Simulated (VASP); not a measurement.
Write the native input for VASP 6.6.1 that does the following.

```
Task                   : single point
Functional             : PBE
Potentials or basis    : VASP PAW PBE potentials, release 64 (Cr_pv)
Cutoff                 : 500 eV
k mesh                 : 4 × 8 × 8
Occupations            : fermi-dirac, width 0.1 eV
Spin                   : no spin polarisation
Dipole correction      : no
Further INCAR settings : ALGO = Normal; EDIFF = 1e-06; NBANDS = 19
```

The structure of Cr lies in POSCAR:

```
Cr
1.0
   -2.8500000000      2.8500000000      2.8500000000
    0.0000000000      0.0000000000      2.8500000000
    0.0000000000      2.8500000000      0.0000000000
Cr
2
Direct
    0.0000000000      0.0000000000      0.0000000000
    0.5000000000      0.0000000000      0.0000000000
```

One way to write it, as run:

INCAR

```
SYSTEM = Cr
PREC     = Accurate       ! precision mode
ENCUT    = 500            ! plane-wave cutoff, eV
EDIFF    = 1E-6           ! SCF threshold, eV
ISMEAR   = -1             ! smearing method
SIGMA    = 0.1            ! smearing width, eV
LREAL    = .FALSE.        ! projectors in reciprocal space
LASPH    = .TRUE.         ! aspherical terms in the spheres
NELM     = 120            ! most SCF steps
ALGO     = Normal         ! electronic algorithm
ISIF     = 2              ! what is computed and relaxed
LWAVE    = .FALSE.        ! write WAVECAR
LCHARG   = .TRUE.         ! write CHGCAR
GGA      = PE             ! functional
LELF     = .TRUE.         ! ELF
LVHAR    = .TRUE.       
NBANDS   = 19             ! bands
GGA_COMPAT= .FALSE.
```

KPOINTS

```
regular mesh
0
G
  4 8 8
  0 0 0
```

Potentials or basis: VASP PAW PBE potentials, release 64 (Cr_pv).

Launch:

```console
$ cat potpaw_PBE.64/Cr_pv/POTCAR > POTCAR
$ mpirun -np 1 vasp_std > vasp.out
```

Results of the run:

```yaml
Pressure: -0.5 GPa
Band_gap_on_the_k_mesh: zero (band 12 reaches 12.05 eV, above the bottom of band 13 at 10.52 eV)
```

Caveat: the k points lie up to 0.55 Å⁻¹ apart; the run has no spin polarisation.

Wall time 17 s on 1 thread of AMD EPYC 7R43 64-Core Processor (Zen 3), with other jobs on the host, peak memory 0.11 GiB.
